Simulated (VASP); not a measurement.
# Cs (Fm-3m) in VASP: a series of runs

The runs below take Cs through single point, with PBEsol.

Program: VASP 6.6.1. These are calculated values, not measurements. Logs are shortened: lines on timing, memory, paths and dates and some standing lists are left out, and cuts for length are marked.

**1. The cell of the first run**

Symmetry: Fm-3m, No. 225, cubic system. The conventional cell has a = 7.616 Å, b = 7.616 Å, c = 7.616 Å, α = 90.00°, β = 90.00°, γ = 90.00°.

This isn't the form of Cs at room conditions, which is bcc.

**2. Single point, PBEsol**

Contents of INCAR:

```
PREC = Accurate ; ENCUT = 520
EDIFF = 1E-6 ; ISMEAR = -1
SIGMA = 0.1 ; LREAL = False
LASPH = True ; NELM = 80
ALGO = Normal ; ISIF = 2
LWAVE = False ; LCHARG = False
GGA = PS ; NBANDS = 20
```

Contents of KPOINTS:

```
regular mesh
0
Gamma
  7 7 3
```

Contents of POSCAR:

```
Cs
1.0
    0.0000000000      3.8081082638     -3.8081082638
   -3.8081082638      0.0000000000      3.8081082638
    7.6162165276      7.6162165276      7.6162165276
Cs
3
Direct
    0.0000000000      0.0000000000      0.0000000000
    0.3333333330      0.6666666670      0.3333333330
    0.6666666670      0.3333333330      0.6666666670
```

Potentials or basis: VASP PAW PBE potentials, release 64 (Cs_sv).

Launch:

```
$ cat potpaw_PBE.64/Cs_sv/POTCAR > POTCAR
$ mpirun -np 1 vasp_std > vasp.out
```

OUTCAR:

```text
PREC = Accurate
   ENCUT = 520
   EDIFF = 1E-6
   ISMEAR = -1
   LREAL = False
   LASPH = True
   NELM = 80
   ISIF = 2
   GGA = PS

 ion  position               nearest neighbor table
   1  0.000  0.000  0.000-
   2  0.333  0.667  0.333-
   3  0.667  0.333  0.667-

  LATTYP: Found a hexagonal cell.
 ALAT       =     5.3854783537
 C/A-ratio  =     2.4494897428

  Lattice vectors:

 A1 = (   0.0000000000,   3.8081082638,  -3.8081082638)
 A2 = (  -3.8081082638,   0.0000000000,   3.8081082638)
 A3 = (   7.6162165276,   7.6162165276,   7.6162165276)

Analysis of symmetry for initial positions (statically):
=====================================================================
 Subroutine PRICEL returns following result:

  LATTYP: Found a face centered cubic cell.
 ALAT       =     7.6162165200

  Lattice vectors:

 A1 = (   3.8081082600,   3.8081082600,   0.0000000000)
 A2 = (  -0.0000000038,   3.8081082600,   3.8081082638)
 A3 = (   3.8081082714,   0.0000000076,   3.8081082638)

   3 primitive cells build up your supercell.

 Routine SETGRP: Setting up the symmetry group for a
 hexagonal supercell.

 Subroutine GETGRP returns: Found 12 space group operations
 (whereof 12 operations were pure point group operations)
 out of a pool of 24 trial point group operations.

The static configuration has the point symmetry D_3d.

Analysis of symmetry for dynamics (positions and initial velocities):
=====================================================================
 Subroutine PRICEL returns following result:

  LATTYP: Found a face centered cubic cell.
 ALAT       =     7.6162165200

  Lattice vectors:

 A1 = (   3.8081082600,   3.8081082600,   0.0000000000)
 A2 = (  -0.0000000038,   3.8081082600,   3.8081082638)
 A3 = (   3.8081082714,   0.0000000076,   3.8081082638)

   3 primitive cells build up your supercell.

 Routine SETGRP: Setting up the symmetry group for a
 hexagonal supercell.

 Subroutine GETGRP returns: Found 12 space group operations
 (whereof 12 operations were pure point group operations)
 out of a pool of 24 trial point group operations.

The dynamic configuration has the point symmetry D_3d.

 Subroutine INISYM returns: Found 12 space group operations
 (whereof 12 operations are pure point group operations),
 and found     3 'primitive' translations

----------------------------------------------------------------------------------------

                                     Primitive cell

  volume of cell :     110.4480

  direct lattice vectors                    reciprocal lattice vectors
     3.808108260  3.808108260  0.000000000     0.131298788  0.131298789 -0.131298788
    -0.000000004  3.808108260  3.808108264    -0.131298788  0.131298788  0.131298788
     3.808108271  0.000000008  3.808108264     0.131298788 -0.131298788  0.131298788

  length of vectors
     5.385478348  5.385478351  5.385478359     0.227416172  0.227416172  0.227416172

  position of ions in fractional coordinates (direct lattice)
     0.000000000  0.000000000  0.000000000

  ion indices of the primitive-cell ions
   primitive index   ion index
                 1           1

----------------------------------------------------------------------------------------

 KPOINTS: regular mesh

Automatic generation of k-mesh.
 Grid dimensions read from file:
 generate k-points for:    7    7    3

 Generating k-lattice:

  Cartesian coordinates                     Fractional coordinates (reciprocal lattice)
    -0.012504646  0.025009293 -0.012504646     0.142857143  0.000000000  0.000000000
    -0.025009293  0.012504646  0.012504646     0.000000000  0.142857143  0.000000000
     0.014588754  0.014588754  0.014588754     0.000000000  0.000000000  0.333333333

  Length of vectors
     0.030630003  0.030630003  0.025268464

  Shift w.r.t. Gamma in fractional coordinates (k-lattice)
     0.000000000  0.000000000  0.000000000

 Subroutine IBZKPT returns following result:
 ===========================================

 Found     20 irreducible k-points:

 Following reciprocal coordinates:
            Coordinates               Weight
  0.000000  0.000000  0.000000      1.000000
  0.142857  0.000000  0.000000      6.000000
  0.285714  0.000000  0.000000      6.000000
  0.428571  0.000000  0.000000      6.000000
  0.142857  0.142857  0.000000      6.000000
  0.285714  0.142857 -0.000000     12.000000
[... 12 lines left out ...]
  0.428571  0.142857  0.333333     12.000000
  0.285714  0.285714  0.333333     12.000000
   k-points           NKPTS =     20   k-points in BZ     NKDIM =     20   number of bands    NBANDS=     20
   number of dos      NEDOS =    301   number of ions     NIONS =      3
   total plane-waves  NPLWV = 156800
   dimension x,y,z NGX =    40 NGY =   40 NGZ =   98
   dimension x,y,z NGXF=    80 NGYF=   80 NGZF=  196
   ions per type =               3
   NGX,Y,Z   is equivalent  to a cutoff of  12.35, 12.35, 12.35 a.u.
   NGXF,Y,Z  is equivalent  to a cutoff of  24.70, 24.70, 24.70 a.u.
 SYSTEM =  unknown system
   PREC   = accura    normal or accurate (medium, high low for compatibility)
   ISTART =      0    job   : 0-new  1-cont  2-samecut
   ICHARG =      2    charge: 1-file 2-atom 10-const
   ISPIN  =      1    spin polarized calculation?
   LNONCOLLINEAR =      F non collinear calculations
   LSORBIT =      F    spin-orbit coupling
   LASPH  =      T    aspherical Exc in radial PAW
   ENCUT  =  520.0 eV  38.22 Ry    6.18 a.u.  10.01 10.01 24.53*2*pi/ulx,y,z
   NELM   =     80;   NELMIN=  2; NELMDL= -5     # of ELM steps
   EDIFF  = 0.1E-05   stopping-criterion for ELM
   LREAL  =      F    real-space projection
   EDIFFG = 0.1E-04   stopping-criterion for IOM
   NSW    =      0    number of steps for IOM
   IBRION =     -1    ionic relax: 0-MD 1-quasi-New 2-CG
   NFREE  =      0    steps in history (QN), initial steepest desc. (CG)
   ISIF   =      2    stress and relaxation
   ISYM   =      2    0-nonsym 1-usesym 2-fastsym
   POTIM  = 0.5000    time-step for ionic-motion
   TEBEG  =    0.0;   TEEND  =   0.0 temperature during run
   PSTRESS=    0.0 pullay stress
   NELECT =      27.0000    total number of electrons
   NUPDOWN=      -1.0000    fix difference up-down
   EMIN   =  10.00;   EMAX   =-10.00  energy-range for DOS
   EFERMI =   0.00;   METHOD = LEGACY
   ISMEAR =    -1;   SIGMA  =   0.10  broadening in eV -4-tet -1-fermi 0-gaus
   EFERMI_NEDOS =   21; number of points for ismear=-14 and -15
   IALGO  =     38    algorithm
   IMIX   =      4    mixing-type and parameters
     AMIX     =   0.40;   BMIX     =  1.00
     AMIX_MAG =   1.60;   BMIX_MAG =  1.00
  volume/ion in A,a.u.               =     110.45       745.34
  Fermi-wavevector in a.u.,A,eV,Ry     =   0.709746  1.341226  6.853793  0.503740
  Thomas-Fermi vector in A             =   1.796410
   LORBIT       =      0    0 simple, 1 ext, 2 COOP (PROOUT), +10 PAW based schemes
   GGA     = PS    functional components
   LHFCALC =     F    Hartree Fock is set to
   AEXX    =    0.0000 exact exchange contribution
   IVDW    =     0    specifies the selected vdW correction
   LEPSILON=     F    determine dielectric tensor
   LRPA    =     F    only Hartree local field effects (RPA)
 non-spin polarized calculation
  energy-cutoff  :      520.00
  volume of cell :      331.34
 maximum number of plane-waves:      8960
   NGX = 21   NGY = 21   NGZ = 49

 number of electron      27.0000001 magnetization

 Free energy of the ion-electron system (eV)
  ---------------------------------------------------
  ext. energy  EPLUGINS =         0.00000000
  ---------------------------------------------------
  free energy    TOTEN  =        -2.89342030 eV

  energy without entropy =       -2.78101904  energy(sigma->0) =       -2.83721967

 E-fermi :   0.4664     XC(G=0):  -5.5819

 val. band max:        0.4176368317   @ k =   0.4286   0.0000   0.3333
 cond. band min:       0.4883747596   @ k =   0.0000   0.4286   0.3333
 fundamental gap:      0.0707379278
 Fermi energy:         0.4663972752

 k-point     1 :       0.0000    0.0000    0.0000
  band No.  band energies     occupation
      1     -23.3446      2.00000
      2     -23.3390      2.00000
      3     -23.3390      2.00000
      4     -10.1785      2.00000
      5     -10.1785      2.00000
      6     -10.0751      2.00000
[... 12 lines left out ...]
     19       2.9388      0.00000
     20       2.9481      0.00000

 k-point     2 :       0.1429    0.0000    0.0000
  band No.  band energies     occupation
      1     -23.3433      2.00000
      2     -23.3383      2.00000
      3     -23.3382      2.00000
      4     -10.1760      2.00000
      5     -10.1744      2.00000
      6     -10.0990      2.00000
[... 12 lines left out ...]
     19       2.5597      0.00000
     20       2.6191      0.00000

 k-point     3 :       0.2857    0.0000    0.0000
  band No.  band energies     occupation
      1     -23.3403      2.00000
      2     -23.3368      2.00000
      3     -23.3364      2.00000
      4     -10.1823      2.00000
      5     -10.1759      2.00000
      6     -10.1426      2.00000
[... 12 lines left out ...]
     19       2.0662      0.00000
     20       2.0896      0.00000

 k-point     4 :       0.4286    0.0000    0.0000
  band No.  band energies     occupation
      1     -23.3375      2.00000
      2     -23.3362      2.00000
      3     -23.3350      2.00000
      4     -10.2030      2.00000
      5     -10.1992      2.00000
      6     -10.1907      2.00000
[... 337 lines left out ...]
 k-point    19 :       0.4286    0.1429    0.3333
  band No.  band energies     occupation
      1     -23.3367      2.00000
      2     -23.3356      2.00000
      3     -23.3350      2.00000
      4     -10.2070      2.00000
      5     -10.1914      2.00000
      6     -10.1818      2.00000
[... 12 lines left out ...]
     19       1.8733      0.00000
     20       1.8780      0.00000

 k-point    20 :       0.2857    0.2857    0.3333
  band No.  band energies     occupation
      1     -23.3361      2.00000
      2     -23.3356      2.00000
      3     -23.3349      2.00000
      4     -10.1888      2.00000
      5     -10.1834      2.00000
      6     -10.1672      2.00000
[... 12 lines left out ...]
     19       1.7478      0.00001
     20       1.9960      0.00000

------------------------ aborting loop because EDIFF is reached ----------------------------------------

  FORCE on cell =-STRESS in cart. coord.  units (eV):
  Direction    XX          YY          ZZ          XY          YZ          ZX
  --------------------------------------------------------------------------------------
  -------------------------------------------------------------------------------------
  Total       -0.0769559     -0.0769559     -0.0769559      0.0143038      0.0143038      0.0143038
  in kB       -0.3721119     -0.3721119     -0.3721119      0.0691644      0.0691644      0.0691644
  external PRESSURE =      -0.3721119 kB  Pullay stress =       0.0000000 kB

 VOLUME and BASIS-vectors are now :
 -----------------------------------------------------------------------------
  energy-cutoff  :      520.00
  volume of cell :      331.34
      direct lattice vectors                 reciprocal lattice vectors
     0.000000000  3.808108264 -3.808108264    -0.087532525  0.175065051 -0.087532525
    -3.808108264  0.000000000  3.808108264    -0.175065051  0.087532525  0.087532525
     7.616216528  7.616216528  7.616216528     0.043766263  0.043766263  0.043766263

 POSITION                                       TOTAL-FORCE (eV/Angst)
 -----------------------------------------------------------------------------------
      0.00000      0.00000      0.00000         0.000000     -0.000000      0.000000
     -0.00000      3.80811      3.80811         0.000000     -0.000000     -0.000000
      3.80811      7.61622      3.80811        -0.000000      0.000000     -0.000000
 -----------------------------------------------------------------------------------
    total drift:                                0.000000     -0.000000     -0.000000

  FREE ENERGIE OF THE ION-ELECTRON SYSTEM (eV)
  ---------------------------------------------------
  free  energy   TOTEN  =        -2.8934203013 eV

  energy  without entropy=       -2.7810190361  energy(sigma->0) =       -2.83721967
```

Wall time 80 s (1 thread of Intel Xeon Platinum 8488C (Sapphire Rapids), shared host); peak memory 0.44 GiB.

Results:

| Quantity | Value |
| --- | --- |
| Free energy | -2.8934 eV |
| Pressure | 0.0 GPa |
| Band gap on the k mesh | zero (an odd number of electrons rules out a gap without spin polarisation) |

Caveat: the PAW data sets were made with another functional, which shifts forces and pressure a little; spin-orbit coupling is left out, which moves the levels of the heavy elements.

**3. Single point, PBEsol**

Contents of INCAR:

```
SYSTEM = Cs
ALGO = Normal
EDIFF = 1E-7
ENCUT = 520
GGA = PS
ISIF = 2
ISMEAR = -4
LASPH = .TRUE.
LCHARG = .TRUE.
LELF = .TRUE.
LREAL = .FALSE.
LVHAR = .TRUE.
LWAVE = .FALSE.
NBANDS = 20
NELM = 60
PREC = Accurate
SIGMA = 0.1
```

Contents of KPOINTS:

```
k-points
0
G
  10 10 4
  0 0 0
```

POSCAR is that of step 2.

Potentials or basis: VASP PAW PBE potentials, release 64 (Cs_sv).

Launch:

```
$ cat potpaw_PBE.64/Cs_sv/POTCAR > POTCAR
$ mpirun -np 1 vasp_std > vasp.out
```

OUTCAR:

```text
SYSTEM = Cs
   EDIFF = 1E-7
   ENCUT = 520
   GGA = PS
   ISIF = 2
   ISMEAR = -4
   LASPH = .TRUE.
   LREAL = .FALSE.
   NELM = 60
   PREC = Accurate

 ion  position               nearest neighbor table
   1  0.000  0.000  0.000-
   2  0.333  0.667  0.333-
   3  0.667  0.333  0.667-

  LATTYP: Found a hexagonal cell.
 ALAT       =     5.3854783537
 C/A-ratio  =     2.4494897428

  Lattice vectors:

 A1 = (   0.0000000000,   3.8081082638,  -3.8081082638)
 A2 = (  -3.8081082638,   0.0000000000,   3.8081082638)
 A3 = (   7.6162165276,   7.6162165276,   7.6162165276)

Analysis of symmetry for initial positions (statically):
=====================================================================
 Subroutine PRICEL returns following result:

  LATTYP: Found a face centered cubic cell.
 ALAT       =     7.6162165200

  Lattice vectors:

 A1 = (   3.8081082600,   3.8081082600,   0.0000000000)
 A2 = (  -0.0000000038,   3.8081082600,   3.8081082638)
 A3 = (   3.8081082714,   0.0000000076,   3.8081082638)

   3 primitive cells build up your supercell.

 Routine SETGRP: Setting up the symmetry group for a
 hexagonal supercell.

 Subroutine GETGRP returns: Found 12 space group operations
 (whereof 12 operations were pure point group operations)
 out of a pool of 24 trial point group operations.

The static configuration has the point symmetry D_3d.

Analysis of symmetry for dynamics (positions and initial velocities):
=====================================================================
 Subroutine PRICEL returns following result:

  LATTYP: Found a face centered cubic cell.
 ALAT       =     7.6162165200

  Lattice vectors:

 A1 = (   3.8081082600,   3.8081082600,   0.0000000000)
[... 125 lines left out ...]
   EMIN   =  10.00;   EMAX   =-10.00  energy-range for DOS
   EFERMI =   0.00;   METHOD = LEGACY
   ISMEAR =    -4;   SIGMA  =   0.10  broadening in eV -4-tet -1-fermi 0-gaus
   EFERMI_NEDOS =   21; number of points for ismear=-14 and -15
   IALGO  =     38    algorithm
   IMIX   =      4    mixing-type and parameters
     AMIX     =   0.40;   BMIX     =  1.00
     AMIX_MAG =   1.60;   BMIX_MAG =  1.00
  volume/ion in A,a.u.               =     110.45       745.34
  Fermi-wavevector in a.u.,A,eV,Ry     =   0.709746  1.341226  6.853793  0.503740
  Thomas-Fermi vector in A             =   1.796410
   LORBIT       =      0    0 simple, 1 ext, 2 COOP (PROOUT), +10 PAW based schemes
   GGA     = PS    functional components
   LHFCALC =     F    Hartree Fock is set to
   AEXX    =    0.0000 exact exchange contribution
   IVDW    =     0    specifies the selected vdW correction
   LEPSILON=     F    determine dielectric tensor
   LRPA    =     F    only Hartree local field effects (RPA)
 non-spin polarized calculation
 Fermi weights with tetrahedron method witout Bloechl corrections
  energy-cutoff  :      520.00
  volume of cell :      331.34
 maximum number of plane-waves:      8960
   NGX = 21   NGY = 21   NGZ = 49

 number of electron      27.0000001 magnetization

 Free energy of the ion-electron system (eV)
  ---------------------------------------------------
  ext. energy  EPLUGINS =         0.00000000
  ---------------------------------------------------
  free energy    TOTEN  =        -2.77496778 eV

  energy without entropy =       -2.77496778  energy(sigma->0) =       -2.77496778

 E-fermi :   0.4675     XC(G=0):  -5.5815

 val. band max:        0.5746835438   @ k =   0.5000   0.0000   0.0000
 cond. band min:       0.3403331964   @ k =   0.2000   0.1000  -0.0000
 fundamental gap:     -0.2343503474
 Fermi energy:         0.4674506206

 k-point     1 :       0.0000    0.0000    0.0000
  band No.  band energies     occupation
      1     -23.3430      2.00000
      2     -23.3374      2.00000
      3     -23.3374      2.00000
      4     -10.1767      2.00000
      5     -10.1767      2.00000
      6     -10.0738      2.00000
[... 541 lines left out ...]
     19       1.9507      0.00000
     20       2.0925      0.00000

 [... further k-points ...]

------------------------ aborting loop because EDIFF is reached ----------------------------------------

  FORCE on cell =-STRESS in cart. coord.  units (eV):
  Direction    XX          YY          ZZ          XY          YZ          ZX
  --------------------------------------------------------------------------------------
  -------------------------------------------------------------------------------------
  Total       -0.0764896     -0.0764896     -0.0764896     -0.0211685     -0.0211685     -0.0211685
  in kB       -0.3698572     -0.3698572     -0.3698572     -0.1023577     -0.1023577     -0.1023577
  external PRESSURE =      -0.3698572 kB  Pullay stress =       0.0000000 kB

 VOLUME and BASIS-vectors are now :
 -----------------------------------------------------------------------------
  energy-cutoff  :      520.00
  volume of cell :      331.34
      direct lattice vectors                 reciprocal lattice vectors
     0.000000000  3.808108264 -3.808108264    -0.087532525  0.175065051 -0.087532525
    -3.808108264  0.000000000  3.808108264    -0.175065051  0.087532525  0.087532525
     7.616216528  7.616216528  7.616216528     0.043766263  0.043766263  0.043766263

 POSITION                                       TOTAL-FORCE (eV/Angst)
 -----------------------------------------------------------------------------------
      0.00000      0.00000      0.00000         0.000000      0.000000      0.000000
     -0.00000      3.80811      3.80811        -0.000000      0.000000     -0.000000
      3.80811      7.61622      3.80811         0.000000     -0.000000      0.000000
 -----------------------------------------------------------------------------------
    total drift:                                0.000000     -0.000000     -0.000000

  FREE ENERGIE OF THE ION-ELECTRON SYSTEM (eV)
  ---------------------------------------------------
  free  energy   TOTEN  =        -2.7749677807 eV

  energy  without entropy=       -2.7749677807  energy(sigma->0) =       -2.77496778
```

Run time: 3.6 min. Hardware: 1 thread of Intel Xeon Platinum 8488C (Sapphire Rapids), shared host; peak memory 0.55 GiB.

What came out:

```
Free energy            : -2.7750 eV
Pressure               : 0.0 GPa
Band gap on the k mesh : zero (an odd number of electrons rules out a gap without spin polarisation)
```

Levels at points of the mesh, in eV from the Fermi level:
| k point | band 10 | band 11 | band 12 | band 13 | band 14 | band 15 | band 16 | band 17 | band 18 | band 19 |
| --- | --- | --- | --- | --- | --- | --- | --- | --- | --- | --- |
| (0.00, 0.00, 0.00) | -10.53 | -10.53 | -10.52 | -1.72 | -0.67 | -0.67 | 1.29 | 1.29 | 2.47 | 2.47 |
| (0.50, 0.00, 0.00) | -10.57 | -10.56 | -10.56 | 0.11 | 0.11 | 0.25 | 0.88 | 0.88 | 1.03 | 1.50 |
| (0.00, 0.00, 0.50) | -10.53 | -10.53 | -10.53 | -1.42 | -1.42 | -0.04 | 0.81 | 2.01 | 2.01 | 2.34 |
| (0.50, 0.00, 0.50) | -10.57 | -10.55 | -10.55 | -0.04 | 0.25 | 0.25 | 0.81 | 1.07 | 1.07 | 1.48 |

Caveat: the PAW data sets were made with another functional, which shifts forces and pressure a little; spin-orbit coupling is left out, which moves the levels of the heavy elements; tetrahedron occupations give inexact forces and stress in metals.

The gap in the log of VASP goes by the Fermi energy; the results here count the filled bands.